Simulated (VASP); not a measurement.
# LiNiSb (P1) in VASP: single point with PBE

Aim: the single point of LiNiSb with PBE.

Everything below comes from runs of VASP 6.6.1. Logs are shortened: lines on timing, memory, paths and dates and some standing lists are left out, and cuts for length are marked.

## Step 1: The cell of the first run

The typed cell holds 3 atoms: a = 4.213 Å, b = 4.074 Å, c = 4.474 Å, α = 63.69°, β = 60.50°, γ = 62.37°.

## Step 2: Single point, PBE

File INCAR:

```
  PREC = Accurate
  ENCUT = 750
  EDIFF = 1E-6
  ISMEAR = -1
  SIGMA = 0.15
  LREAL = F
  LASPH = T
  NELM = 120
  ALGO = Normal
  ISIF = 2
  LWAVE = F
  LCHARG = F
  GGA = PE
  NBANDS = 16
  GGA_COMPAT = F
```

File KPOINTS:

```
Automatic mesh
0
Gamma
  2 2 2
  0.5 0.5 0.5
```

File POSCAR:

```
LiNiSb
1.0
   -3.0844160000     -0.0453470000      2.8688590000
    0.0465300000      2.8914830000      2.8700420000
   -3.2553780000      3.0612620000     -0.2163100000
Sb Li Ni
1 1 1
Direct
    0.8381810000      0.7136340000      0.7639150000
    1.2103190000      1.1002140000      1.1475830000
    1.4010870000      1.2871770000      1.3421200000
```

Potentials or basis: VASP PAW PBE potentials, release 64 (Sb, Li_sv, Ni).

Run with:

```console
$ cat potpaw_PBE.64/Sb/POTCAR potpaw_PBE.64/Li_sv/POTCAR potpaw_PBE.64/Ni/POTCAR > POTCAR
$ mpirun -np 1 vasp_std > vasp.out
```

OUTCAR:

```text
PREC = Accurate
   ENCUT = 750
   EDIFF = 1E-6
   ISMEAR = -1
   LREAL = F
   LASPH = T
   NELM = 120
   ISIF = 2
   GGA = PE

 ion  position               nearest neighbor table
   1  0.838  0.714  0.764-   2 2.55   2 2.59   2 2.62   3 2.62   3 2.72   3 2.82   3 3.39
   2  0.210  0.100  0.148-   3 1.96   1 2.55   1 2.59   1 2.62   3 2.84
   3  0.401  0.287  0.342-   2 1.96   1 2.62   1 2.72   1 2.82   2 2.84   1 3.39

  LATTYP: Found a triclinic cell.
 ALAT       =     4.2927607321
 B/A-ratio  =     0.9491112049
 C/A-ratio  =     1.0206977063
 COS(alpha) =     0.0067324356
 COS(beta)  =     0.4564073119
 COS(gamma) =     0.4940456910

  Lattice vectors:

 A1 = (  -3.1309460000,  -2.9368300000,  -0.0011830000)
 A2 = (  -0.0465300000,  -2.8914830000,  -2.8700420000)
 A3 = (   0.1709620000,  -3.1066090000,   3.0851690000)

Analysis of symmetry for initial positions (statically):
=====================================================================
 Subroutine PRICEL returns:
 Original cell was already a primitive cell.

 Routine SETGRP: Setting up the symmetry group for a
 triclinic supercell.

 Subroutine GETGRP returns: Found  1 space group operations
 (whereof  1 operations were pure point group operations)
 out of a pool of  2 trial point group operations.

The static configuration has the point symmetry C_1 .

Analysis of symmetry for dynamics (positions and initial velocities):
=====================================================================
 Subroutine PRICEL returns:
 Original cell was already a primitive cell.

 Routine SETGRP: Setting up the symmetry group for a
 triclinic supercell.

 Subroutine GETGRP returns: Found  1 space group operations
 (whereof  1 operations were pure point group operations)
 out of a pool of  2 trial point group operations.

The dynamic configuration has the point symmetry C_1 .

 Subroutine INISYM returns: Found  1 space group operations
 (whereof  1 operations are pure point group operations),
 and found     1 'primitive' translations

----------------------------------------------------------------------------------------

                                     Primitive cell

  volume of cell :      56.8648

  direct lattice vectors                    reciprocal lattice vectors
    -3.084416000 -0.045347000  2.868859000    -0.165505096 -0.164126377  0.168035723
[... 66 lines left out ...]
   NELM   =    120;   NELMIN=  2; NELMDL= -5     # of ELM steps
   EDIFF  = 0.1E-05   stopping-criterion for ELM
   LREAL  =      F    real-space projection
   EDIFFG = 0.1E-04   stopping-criterion for IOM
   NSW    =      0    number of steps for IOM
   IBRION =     -1    ionic relax: 0-MD 1-quasi-New 2-CG
   NFREE  =      0    steps in history (QN), initial steepest desc. (CG)
   ISIF   =      2    stress and relaxation
   ISYM   =      2    0-nonsym 1-usesym 2-fastsym
   POTIM  = 0.5000    time-step for ionic-motion
   TEBEG  =    0.0;   TEEND  =   0.0 temperature during run
   PSTRESS=    0.0 pullay stress
   NELECT =      18.0000    total number of electrons
   NUPDOWN=      -1.0000    fix difference up-down
   EMIN   =  10.00;   EMAX   =-10.00  energy-range for DOS
   EFERMI =   0.00;   METHOD = LEGACY
   ISMEAR =    -1;   SIGMA  =   0.15  broadening in eV -4-tet -1-fermi 0-gaus
   EFERMI_NEDOS =   21; number of points for ismear=-14 and -15
   IALGO  =     38    algorithm
   IMIX   =      4    mixing-type and parameters
     AMIX     =   0.40;   BMIX     =  1.00
     AMIX_MAG =   1.60;   BMIX_MAG =  1.00
  volume/ion in A,a.u.               =      18.95       127.91
  Fermi-wavevector in a.u.,A,eV,Ry     =   1.115710  2.108386 16.936647  1.244808
  Thomas-Fermi vector in A             =   2.252317
   LORBIT       =      0    0 simple, 1 ext, 2 COOP (PROOUT), +10 PAW based schemes
   GGA     = PE    functional components
   LHFCALC =     F    Hartree Fock is set to
   AEXX    =    0.0000 exact exchange contribution
   IVDW    =     0    specifies the selected vdW correction
   LEPSILON=     F    determine dielectric tensor
   LRPA    =     F    only Hartree local field effects (RPA)
 non-spin polarized calculation
  energy-cutoff  :      750.00
  volume of cell :       56.86
 maximum number of plane-waves:      2670
 NGX is ok and might be reduce to    40
   NGX = 19   NGY = 19   NGZ = 19

 number of electron      18.0000001 magnetization

 Free energy of the ion-electron system (eV)
  ---------------------------------------------------
  ext. energy  EPLUGINS =         0.00000000
  ---------------------------------------------------
  free energy    TOTEN  =       -10.61252733 eV

  energy without entropy =      -10.35088141  energy(sigma->0) =      -10.48170437

 E-fermi :   5.0886     XC(G=0):  -9.7870

 val. band max:        5.0336669539   @ k =  -0.2500  -0.2500   0.2500
 cond. band min:       5.1600066442   @ k =  -0.2500  -0.2500   0.2500
 fundamental gap:      0.1263396903
 Fermi energy:         5.0886035663

 k-point     1 :       0.2500    0.2500    0.2500
  band No.  band energies     occupation
      1     -40.6120      2.00000
      2      -4.2539      2.00000
      3       2.8739      2.00000
      4       2.9862      2.00000
      5       3.1547      1.99999
      6       3.8682      1.99941
[... 53 lines left out ...]
      3       1.2319      2.00000
      4       3.0562      2.00000
      5       3.2046      1.99999
      6       3.9100      1.99923
[... 8 lines left out ...]
     15      14.9557      0.00000
     16      15.7008      0.00000

------------------------ aborting loop because EDIFF is reached ----------------------------------------

  FORCE on cell =-STRESS in cart. coord.  units (eV):
  Direction    XX          YY          ZZ          XY          YZ          ZX
  --------------------------------------------------------------------------------------
  -------------------------------------------------------------------------------------
  Total        0.2134239     -0.1324394     -1.0781575     -1.1435312      1.4257953     -1.5934834
  in kB        6.0132654     -3.7315095    -30.3773288    -32.2192499     40.1721036    -44.8967524
  external PRESSURE =      -9.3651910 kB  Pullay stress =       0.0000000 kB

 VOLUME and BASIS-vectors are now :
 -----------------------------------------------------------------------------
  energy-cutoff  :      750.00
  volume of cell :       56.86
      direct lattice vectors                 reciprocal lattice vectors
    -3.084416000 -0.045347000  2.868859000    -0.165505096 -0.164126377  0.168035723
     0.046530000  2.891483000  2.870042000     0.154269892  0.175968577  0.168642715
    -3.255378000  3.061262000 -0.216310000    -0.148165668  0.158022153 -0.156800570

 POSITION                                       TOTAL-FORCE (eV/Angst)
 -----------------------------------------------------------------------------------
     -5.03893      4.36400      4.28754         0.578575     -0.457592     -0.186613
     -1.12449      0.73202      0.85907         1.544379     -1.144507     -1.213744
     -2.33749      1.85950      1.90087        -2.122954      1.602099      1.400358
 -----------------------------------------------------------------------------------
    total drift:                                0.000006      0.000742      0.000395

  FREE ENERGIE OF THE ION-ELECTRON SYSTEM (eV)
  ---------------------------------------------------
  free  energy   TOTEN  =       -10.6125273334 eV

  energy  without entropy=      -10.3508814064  energy(sigma->0) =      -10.48170437
```

OSZICAR:

```text
N       E                     dE             d eps       ncg     rms          rms(c)
DAV:   1     0.897072322410E+02    0.89707E+02   -0.95430E+03   128   0.148E+03
DAV:   2    -0.431530136596E+01   -0.94023E+02   -0.88648E+02   136   0.258E+02
DAV:   3    -0.112734976788E+02   -0.69582E+01   -0.68074E+01   232   0.579E+01
DAV:   4    -0.114449695483E+02   -0.17147E+00   -0.17058E+00   184   0.910E+00
DAV:   5    -0.114499994055E+02   -0.50299E-02   -0.50257E-02   208   0.133E+00    0.950E+00
DAV:   6    -0.149197703697E+02   -0.34698E+01   -0.18339E+01   128   0.846E+01    0.177E+01
DAV:   7    -0.106740423281E+02    0.42457E+01   -0.69001E+00   152   0.497E+01    0.286E+00
DAV:   8    -0.106249023870E+02    0.49140E-01   -0.58283E-01   200   0.108E+01    0.171E+00
DAV:   9    -0.106132186245E+02    0.11684E-01   -0.82237E-02   208   0.460E+00    0.421E-01
DAV:  10    -0.106124998307E+02    0.71879E-03   -0.25772E-03   200   0.785E-01    0.216E-01
DAV:  11    -0.106125382059E+02   -0.38375E-04   -0.45282E-04   184   0.196E-01    0.475E-02
DAV:  12    -0.106125358002E+02    0.24057E-05   -0.51580E-05   192   0.487E-02    0.304E-02
DAV:  13    -0.106125278268E+02    0.79734E-05   -0.80010E-06   184   0.557E-02    0.625E-03
DAV:  14    -0.106125273334E+02    0.49334E-06   -0.22570E-06   152   0.113E-02
   1 F= -.10612527E+02 E0= -.10481704E+02  d E =-.261646E+00
```

stdout:

```text
POSCAR found type information on POSCAR SbLiNi
 POSCAR found :  3 types and       3 ions
 scaLAPACK will be used
 LDA part: xc-table for (Slater+PW92), standard interpolation
 POSCAR, INCAR and KPOINTS ok, starting setup
 FFT: planning ... GRIDC
 FFT: planning ... GRID_SOFT
 FFT: planning ... GRID
 WAVECAR not read
 entering main loop
```

Wall time 12 s (1 thread of AMD EPYC 7R43 (Zen 3), shared host); peak memory 0.19 GiB.

Results:

```yaml
Free_energy: -10.6125 eV
Pressure: -0.9 GPa
Largest_force: 3.006 eV/Å
Band_gap_on_the_k_mesh: zero (band 9 reaches 6.09 eV, above the bottom of band 10 at 4.99 eV)
```

Forces in eV/Å, atoms in the order of the input:
```
Sb   0.579 -0.458 -0.187
Li   1.544 -1.145 -1.214
Ni  -2.123  1.602  1.400
```

Stress tensor (GPa, compression positive):
```
 0.60 -3.22 -4.49
-3.22 -0.37  4.02
-4.49  4.02 -3.04
```

Caveat: the k points lie up to 0.91 Å⁻¹ apart; spin-orbit coupling is left out, which moves the levels of the heavy elements; forces of over 1 eV/Å act on the atoms, so gaps and moduli don't describe the material at rest.
